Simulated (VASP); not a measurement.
# In12Se12O (a cell with a defect) in VASP: a series of runs

Runs on In12Se12O (a cell with a defect). Level: PBEsol. Tasks: single point.

Everything below comes from runs of VASP 6.6.1. Logs are shortened: lines on timing, memory, paths and dates and some standing lists are left out, and cuts for length are marked.

## Step 1: The cell of the first run

The cell holds a defect, 25 atoms: a = 7.947 Å, b = 11.921 Å, c = 8.447 Å, α = 76.40°, β = 76.40°, γ = 60.00°.

## Step 2: Single point, PBEsol

Contents of INCAR:

```
SYSTEM = In12Se12O
ALGO = Normal
EDIFF = 1E-6
ENCUT = 520
GGA = PS
GGA_COMPAT = .FALSE.
ISIF = 2
ISMEAR = -1
LASPH = .TRUE.
LCHARG = .FALSE.
LREAL = .FALSE.
LWAVE = .FALSE.
NBANDS = 135
NELM = 120
PREC = Accurate
SIGMA = 0.01
```

Contents of KPOINTS:

```
k-points
0
G
  1 1 1
  0 0 0
```

Contents of POSCAR:

```
In12Se12O
1.0
   -3.9736966600      6.8826445000      0.0000000000
  -11.9210899700      0.0000000000      0.0000000000
   -1.9868483300      1.1471074200      8.1298164600
In Se O
12 12 1
Direct
    0.4407121105      0.3134993253      0.3415444880
    0.5253354609      0.3095941023      0.0008149015
    0.3989420120      0.6491079628      0.3359763426
    0.5173746205      0.6421599106      0.0011702601
    0.4319856618      0.9926422209      0.3464682153
    0.5296369276      0.9774115085      0.0068636236
    0.9504670054      0.2973485650      0.3506092682
    1.0390026825      0.2991365150      0.0050935959
    0.9392807356      0.6201839626      0.3518202427
    1.0294670404      0.6318672157      0.0082811218
    0.9354724183      0.9734600221      0.3380685177
    1.0351993582      0.9706405913     -0.0056944705
    0.2345204293      0.0949847621      0.8345035873
    0.0806149663      0.0581150805      0.5116407019
    0.2213710148      0.4329873245      0.8363602098
    0.0948753888      0.3861692688      0.5189552582
    0.2144152971      0.7631588740      0.8354795011
    0.0481068717      0.7389269863      0.5093860385
    0.7224762534      0.1046712317      0.8392333374
    0.5833675999      0.0816853881      0.5052702014
    0.7273119817      0.4336855791      0.8501881972
    0.5859373973      0.4123657649      0.4970556248
    0.7165507340      0.7688571682      0.8567550122
    0.5872924820      0.6844123411      0.5284750303
    0.5690735747      0.8412687896      0.5263080687
```

Potentials or basis: VASP PAW PBE potentials, release 64 (In_d, Se, O).

Command:

```bash
$ cat potpaw_PBE.64/In_d/POTCAR potpaw_PBE.64/Se/POTCAR potpaw_PBE.64/O/POTCAR > POTCAR
$ mpirun -np 1 vasp_gam > vasp.out
```

OUTCAR:

```text
SYSTEM = In12Se12O
   EDIFF = 1E-6
   ENCUT = 520
   GGA = PS
   ISIF = 2
   ISMEAR = -1
   LASPH = .TRUE.
   LREAL = .FALSE.
   NELM = 120
   PREC = Accurate

 ion  position               nearest neighbor table
   1  0.441  0.313  0.342-  20 2.58  16 2.62  22 2.69   2 2.80   9 3.83   3 3.84   5 3.85   7 3.98
                             7 3.98  11 3.99
   2  0.525  0.310  0.001-  21 2.63  15 2.64  19 2.65   1 2.80  10 3.89   8 3.92   6 3.93   4 3.93

   3  0.399  0.649  0.336-  18 2.63  22 2.64  24 2.68   4 2.77  11 3.78   9 3.81   1 3.84
   4  0.517  0.642  0.001-  23 2.63  21 2.63  17 2.65   3 2.77  12 3.87  10 3.93   2 3.93  10 4.02

   5  0.432  0.993  0.346-  25 2.07  14 2.62  20 2.66   6 2.81  24 3.33   7 3.73   1 3.85  11 3.88

   6  0.530  0.977  0.007-  23 2.63  13 2.64  19 2.64   5 2.81   8 3.87   2 3.93  12 3.95  12 4.00

   7  0.950  0.297  0.351-  14 2.63  22 2.63  16 2.67   8 2.83   5 3.73   9 3.81  11 3.95   1 3.98
                             1 3.98
   8  0.039  0.299  0.005-  15 2.64  21 2.64  13 2.69   7 2.83   6 3.87   2 3.92  10 3.94  12 3.95

   9  0.939  0.620  0.352-  16 2.61  24 2.66  18 2.68  10 2.81   3 3.81   7 3.81   1 3.83
  10  0.029  0.632  0.008-  23 2.63  17 2.64  15 2.65   9 2.81   2 3.89   4 3.93   8 3.94   4 4.02

  11  0.935  0.973  0.338-  20 2.62  18 2.63  14 2.67  12 2.83   3 3.78   5 3.88   7 3.95   1 3.99

  12  0.035  0.971  0.994-  13 2.63  19 2.65  17 2.66  11 2.83   4 3.87   8 3.95   6 3.95   6 4.00

  13  0.235  0.095  0.835-  12 2.63   6 2.64   8 2.69
  14  0.081  0.058  0.512-   5 2.62   7 2.63  11 2.67
  15  0.221  0.433  0.836-   8 2.64   2 2.64  10 2.65
  16  0.095  0.386  0.519-   9 2.61   1 2.62   7 2.67
  17  0.214  0.763  0.835-  10 2.64   4 2.65  12 2.66
  18  0.048  0.739  0.509-   3 2.63  11 2.63   9 2.68
  19  0.722  0.105  0.839-   6 2.64   2 2.65  12 2.65
  20  0.583  0.082  0.505-   1 2.58  11 2.62   5 2.66
  21  0.727  0.434  0.850-   2 2.63   4 2.63   8 2.64
  22  0.586  0.412  0.497-   7 2.63   3 2.64   1 2.69
  23  0.717  0.769  0.857-   4 2.63   6 2.63  10 2.63
  24  0.587  0.684  0.528-  25 1.80   9 2.66   3 2.68   5 3.33
  25  0.569  0.841  0.526-  24 1.80   5 2.07

  LATTYP: Found a triclinic cell.
 ALAT       =     7.9473933122
 B/A-ratio  =     3.5733837635
 C/A-ratio  =     1.2766236247
 COS(alpha) =     0.0253107468
 COS(beta)  =     0.5874871692
 COS(gamma) =     0.7695786913

  Lattice vectors:

 A1 = (  -3.9736966600,   6.8826445000,   0.0000000000)
 A2 = (  -3.9736966700,  22.9421483400,  16.2596329200)
 A3 = (  -1.9868483300,   5.7355370800,  -8.1298164600)

Analysis of symmetry for initial positions (statically):
[... 152 lines left out ...]
   NFREE  =      0    steps in history (QN), initial steepest desc. (CG)
   ISIF   =      2    stress and relaxation
   ISYM   =      2    0-nonsym 1-usesym 2-fastsym
   POTIM  = 0.5000    time-step for ionic-motion
   TEBEG  =    0.0;   TEEND  =   0.0 temperature during run
   PSTRESS=    0.0 pullay stress
   NELECT =     234.0000    total number of electrons
   NUPDOWN=      -1.0000    fix difference up-down
   EMIN   =  10.00;   EMAX   =-10.00  energy-range for DOS
   EFERMI =   0.00;   METHOD = LEGACY
   ISMEAR =    -1;   SIGMA  =   0.01  broadening in eV -4-tet -1-fermi 0-gaus
   EFERMI_NEDOS =   21; number of points for ismear=-14 and -15
   IALGO  =     38    algorithm
   IMIX   =      4    mixing-type and parameters
     AMIX     =   0.40;   BMIX     =  1.00
     AMIX_MAG =   1.60;   BMIX_MAG =  1.00
  volume/ion in A,a.u.               =      26.68       180.06
  Fermi-wavevector in a.u.,A,eV,Ry     =   1.154594  2.181867 18.137766  1.333088
  Thomas-Fermi vector in A             =   2.291230
   LORBIT       =      0    0 simple, 1 ext, 2 COOP (PROOUT), +10 PAW based schemes
   GGA     = PS    functional components
   LHFCALC =     F    Hartree Fock is set to
   AEXX    =    0.0000 exact exchange contribution
   IVDW    =     0    specifies the selected vdW correction
   LEPSILON=     F    determine dielectric tensor
   LRPA    =     F    only Hartree local field effects (RPA)
 non-spin polarized calculation
  energy-cutoff  :      520.00
  volume of cell :      667.04
 maximum number of plane-waves:      8996
 NGX is ok and might be reduce to    60

 number of electron     234.0000001 magnetization

 Free energy of the ion-electron system (eV)
  ---------------------------------------------------
  ext. energy  EPLUGINS =         0.00000000
  ---------------------------------------------------
  free energy    TOTEN  =       -96.67718991 eV

  energy without entropy =      -96.67718991  energy(sigma->0) =      -96.67718991

 E-fermi :   3.9427     XC(G=0):  -9.4460

 val. band max:        3.6953445194   @ k =   0.0000   0.0000   0.0000
 cond. band min:       5.5946085703   @ k =   0.0000   0.0000   0.0000
 fundamental gap:      1.8992640509
 Fermi energy:         3.9427011585

 k-point     1 :       0.0000    0.0000    0.0000
  band No.  band energies     occupation
      1     -14.7867      2.00000
      2     -10.3802      2.00000
      3     -10.3681      2.00000
      4     -10.3601      2.00000
      5     -10.3411      2.00000
      6     -10.3322      2.00000
[... 121 lines left out ...]
    128       6.9968      0.00000
    129       7.1548      0.00000
 [bands above 129 left out]

------------------------ aborting loop because EDIFF is reached ----------------------------------------

  FORCE on cell =-STRESS in cart. coord.  units (eV):
  Direction    XX          YY          ZZ          XY          YZ          ZX
  --------------------------------------------------------------------------------------
  -------------------------------------------------------------------------------------
  Total       10.2064759     15.1671821      0.8951250     -5.0462042      5.8211860      6.5116286
  in kB       24.5151385     36.4303579      2.1500188    -12.1205787     13.9820230     15.6404111
  external PRESSURE =      21.0318384 kB  Pullay stress =       0.0000000 kB

 VOLUME and BASIS-vectors are now :
 -----------------------------------------------------------------------------
  energy-cutoff  :      520.00
  volume of cell :      667.04
      direct lattice vectors                 reciprocal lattice vectors
    -3.973696660  6.882644500  0.000000000     0.000000000  0.145292990 -0.020500668
   -11.921089970  0.000000000  0.000000000    -0.083884947 -0.048430997 -0.013667112
    -1.986848330  1.147107420  8.129816460     0.000000000  0.000000000  0.123004007

 POSITION                                       TOTAL-FORCE (eV/Angst)
 -----------------------------------------------------------------------------------
     -6.16711      3.42505      2.77669        -0.004864      0.022126     -0.024372
     -5.77984      3.61663      0.00662         0.016052      0.005024      0.019326
     -9.99088      3.13118      2.73143         0.030219     -0.055845     -0.041540
     -9.71346      3.56225      0.00951         0.000209     -0.021653      0.013196
    -14.23834      3.37064      2.81672        -0.111196     -0.053677     -0.091129
    -13.77006      3.65318      0.05580        -0.015388      0.011251      0.019627
[... 17 lines left out ...]
    -11.54266      4.64834      4.29641         0.222973     -0.006326      0.011420
    -13.33586      4.52046      4.27879        -0.029110      0.233546     -0.187658
 -----------------------------------------------------------------------------------
    total drift:                                0.001077      0.000829     -0.000133

  FREE ENERGIE OF THE ION-ELECTRON SYSTEM (eV)
  ---------------------------------------------------
  free  energy   TOTEN  =       -96.6771899114 eV

  energy  without entropy=      -96.6771899113  energy(sigma->0) =      -96.67718991
```

stdout:

```text
POSCAR found type information on POSCAR InSeO
 POSCAR found :  3 types and      25 ions
 scaLAPACK will be used
 -----------------------------------------------------------------------------
|                                                                             |
|                                                                             |
|     You have a (more or less) 'large supercell' and for larger cells it     |
|     might be more efficient to use real-space projection operators.         |
|     Therefore, try LREAL= Auto in the INCAR file.                           |
|     Mind: For very accurate calculation, you might also keep the            |
|     reciprocal projection scheme (i.e. LREAL=.FALSE.).                      |
|                                                                             |
 -----------------------------------------------------------------------------

 -----------------------------------------------------------------------------
|                                                                             |
|                                                                             |
|     You enforced a specific xc type in the INCAR file but a different       |
|     I HOPE YOU KNOW WHAT YOU ARE DOING!                                     |
|                                                                             |
 -----------------------------------------------------------------------------

 LDA part: xc-table for (Slater+PW92), standard interpolation
 POSCAR, INCAR and KPOINTS ok, starting setup
 FFT: planning ... GRIDC
 FFT: planning ... GRID_SOFT
 FFT: planning ... GRID
 WAVECAR not read
 entering main loop
```

It took 3.8 min on 1 thread of Intel Xeon (Emerald Rapids), shared host; peak memory 0.72 GiB.

What came out:

```yaml
Free_energy: -96.6772 eV
Pressure: 2.1 GPa
Largest_force: 0.301 eV/Å
```

Forces in eV/Å, atoms in the order of the input:
```
In  -0.005  0.022 -0.024
In   0.016  0.005  0.019
In   0.030 -0.056 -0.042
In   0.000 -0.022  0.013
In  -0.111 -0.054 -0.091
In  -0.015  0.011  0.020
In   0.008  0.023 -0.030
In   0.038  0.034  0.018
In   0.039 -0.004 -0.027
In  -0.012 -0.008  0.013
In   0.002 -0.022  0.032
In   0.003 -0.018  0.066
Se  -0.094 -0.081  0.110
Se   0.006  0.041  0.059
Se  -0.018 -0.012 -0.015
Se  -0.006  0.009  0.009
Se  -0.032 -0.033 -0.028
Se   0.030 -0.044  0.047
Se   0.006  0.013 -0.040
Se  -0.030 -0.023  0.081
Se  -0.009  0.000  0.009
Se  -0.027  0.018 -0.012
Se  -0.013 -0.026 -0.011
Se   0.223 -0.006  0.011
O   -0.029  0.234 -0.188
```

Caveat: the k points lie up to 0.83 Å⁻¹ apart, too coarse for converged energies, forces and pressures; the PAW data sets were made with another functional, which shifts forces and pressure a little; spin-orbit coupling is left out, which moves the levels of the heavy elements.

## Step 3: Single point, PBEsol

Contents of INCAR:

```
PREC = Accurate
ENCUT = 520
EDIFF = 1E-6
ISMEAR = -1
SIGMA = 0.01
LREAL = F
LASPH = T
NELM = 120
ALGO = Normal
ISIF = 2
LWAVE = F
LCHARG = F
GGA = PS
NBANDS = 135
NELECT = 236.0
GGA_COMPAT = F
```

Contents of KPOINTS:

```
Automatic mesh
0
Gamma
  1 1 1
```

Contents of POSCAR:

```
In12Se12O
1.0
   -3.9736966600      6.8826445000      0.0000000000
  -11.9210899700      0.0000000000      0.0000000000
   -1.9868483300      1.1471074200      8.1298164600
In Se O
12 12 1
Direct
    0.5319279494      0.3081175931      0.3283764170
    0.4592056214      0.2760200720      0.0243873894
    0.4101013848      0.6466255123      0.3964170675
    0.5230658049      0.6022433756      0.0619889763
    0.3962881164      1.0651739822      0.2829332017
    0.5287011334      0.9522560813     -0.0110765108
    0.9411970820      0.3252195103      0.3049776108
    1.0151436616      0.3040949522     -0.0372702141
    0.8742895407      0.5791737322      0.6108128055
    1.1289414231      0.5561911851     -0.0026549185
    0.9153238007      0.9721026425      0.3717826860
    0.9836573842      0.9806233260      0.0203528580
    0.2065766762      0.0843839748      0.8349489848
    0.0709304058      0.0877016519      0.4832818821
    0.2015225248      0.4236213265      0.7440027742
    0.0945111381      0.4786680360      0.3297567680
    0.2086515634      0.7533539719      0.9050934958
    0.0579961310      0.7465932640      0.5652079629
    0.7073236777      0.0954415739      0.8194207130
    0.5493356523      0.0864959366      0.5195851617
    0.6674340105      0.4362115026      0.8437771054
    0.6165415292      0.4070923850      0.5384341727
    0.7615034603      0.7069114788      0.9052381485
    0.5740188559      0.7835386537      0.4537877353
    0.4462287994      0.8558438444      0.6274885817
```

Potentials or basis: VASP PAW PBE potentials, release 64 (In_d, Se, O).

Command:

```bash
$ cat potpaw_PBE.64/In_d/POTCAR potpaw_PBE.64/Se/POTCAR potpaw_PBE.64/O/POTCAR > POTCAR
$ mpirun -np 1 vasp_gam > vasp.out
```

Wall time 3.6 min (1 thread of Intel Xeon (Emerald Rapids), shared host); peak memory 0.72 GiB.

The run converged. Its results:

```
Free energy   : -86.1359 eV
Largest force : 0.260 eV/Å
```

Forces in eV/Å, atoms in the order of the input:
```
In  -0.001  0.002 -0.016
In   0.000 -0.004  0.010
In   0.000 -0.002 -0.016
In   0.002  0.000  0.019
In   0.001 -0.001 -0.017
In  -0.002 -0.001  0.015
In   0.002  0.000 -0.016
In   0.000  0.002  0.020
In   0.007 -0.006  0.001
In   0.001  0.004  0.005
In   0.001  0.002 -0.017
In  -0.002 -0.002  0.018
Se   0.002  0.003 -0.019
Se   0.000  0.001  0.021
Se  -0.001  0.016 -0.015
Se  -0.007  0.003  0.003
Se  -0.003 -0.001 -0.014
Se   0.003 -0.003  0.013
Se  -0.001  0.002 -0.025
Se   0.004 -0.006  0.028
Se   0.008 -0.010 -0.014
Se   0.001  0.004  0.023
Se  -0.004  0.000 -0.010
Se   0.100  0.100 -0.209
O   -0.109 -0.102  0.213
```

Levels at points of the mesh, in eV from the Fermi level:
```tsv
k point	band 116	band 117	band 118	band 119	band 120	band 121
(0.00, 0.00, 0.00)	-0.52	-0.45	-0.28	0.92	1.17	1.31
```

Caveat: the k points lie up to 0.83 Å⁻¹ apart, too coarse for converged energies, forces and pressures; the cell carries a net charge on a neutralising background, which shifts energy and pressure; the cell is charged against a uniform background, so pressure and absolute levels hang on convention; the PAW data sets were made with another functional, which shifts forces and pressure a little; spin-orbit coupling is left out, which moves the levels of the heavy elements.

## Step 4: Single point, PBEsol

INCAR is that of step 3.

Contents of KPOINTS:

```
regular mesh
0
Gamma
  1 1 1
```

Contents of POSCAR:

```
In12Se12O
1.0
   -3.9736966600      6.8826445000      0.0000000000
  -11.9210899700      0.0000000000      0.0000000000
   -1.9868483300      1.1471074200      8.1298164600
In Se O
12 12 1
Direct
    0.5190046802      0.3280826594      0.2945826716
    0.4651676942      0.2964173542     -0.0213760163
    0.4388479710      0.6397417560      0.3402505042
    0.5245917374      0.6020804647     -0.0065541259
    0.3728835220      1.0759941107      0.2781138392
    0.5082807526      0.9986471812     -0.0284993882
    0.9573768024      0.3411090264      0.2982157210
    0.9983237273      0.3061943735     -0.0377610830
    0.8805547149      0.6410081372      0.5700180124
    1.0886293202      0.5358075838      0.0734301906
    0.9204270015      0.9814393261      0.3348640044
    1.0150425227      0.9762755418     -0.0132710131
    0.2182048063      0.0962250964      0.7988157963
    0.0552660966      0.0921391992      0.4754983165
    0.1890226841      0.4303984265      0.7675463592
    0.1225705941      0.4087532434      0.4754487655
    0.1796399630      0.7439597848      0.9016175891
    0.0896878525      0.7635408818      0.5427639508
    0.7322071340      0.1019196145      0.7910926993
    0.5571872769      0.0905096144      0.4851695804
    0.6894257494      0.4186179580      0.8024724538
    0.6140927362      0.4123150049      0.5149402744
    0.7294378082      0.7391706122      0.9757033382
    0.6622800550      0.7542447847      0.3197843567
    0.6752701522      0.7088607162      0.7855573254
```

Command:

```bash
$ cat potpaw_PBE.64/In_d/POTCAR potpaw_PBE.64/Se/POTCAR potpaw_PBE.64/O/POTCAR > POTCAR
$ mpirun -np 1 vasp_gam > vasp.out
```

It took 3.8 min on 1 thread of Intel Xeon 8481C, shared host; peak memory 0.72 GiB.

Results (log left out):

```yaml
Free_energy: -87.3926 eV
Largest_force: 0.083 eV/Å
```

Forces in eV/Å, atoms in the order of the input:
```
In   0.002  0.011 -0.021
In  -0.007 -0.009  0.025
In   0.000 -0.010 -0.003
In   0.007 -0.011  0.018
In   0.011  0.016 -0.013
In  -0.008 -0.006  0.011
In   0.006  0.002 -0.008
In   0.005 -0.001  0.017
In   0.012  0.001 -0.030
In   0.009  0.011  0.004
In   0.015 -0.002 -0.028
In   0.003  0.010  0.025
Se  -0.010  0.001 -0.021
Se   0.004  0.010  0.023
Se  -0.010 -0.002 -0.012
Se   0.008 -0.009  0.002
Se  -0.004 -0.006 -0.009
Se  -0.015 -0.001  0.013
Se   0.004  0.000 -0.029
Se   0.000 -0.003  0.021
Se   0.001  0.004 -0.015
Se  -0.003 -0.007  0.009
Se  -0.048  0.032  0.060
Se  -0.010 -0.008 -0.005
O    0.028 -0.025 -0.035
```

Levels at points of the mesh, in eV from the Fermi level:
| k point | band 116 | band 117 | band 118 | band 119 | band 120 | band 121 |
| --- | --- | --- | --- | --- | --- | --- |
| (0.00, 0.00, 0.00) | -0.73 | -0.70 | -0.29 | 0.94 | 1.12 | 1.34 |

Caveat: the k points lie up to 0.83 Å⁻¹ apart, too coarse for converged energies, forces and pressures; the cell carries a net charge on a neutralising background, which shifts energy and pressure; the cell is charged against a uniform background, so pressure and absolute levels hang on convention; the PAW data sets were made with another functional, which shifts forces and pressure a little; spin-orbit coupling is left out, which moves the levels of the heavy elements.

(Continued in part 2 of 2.)
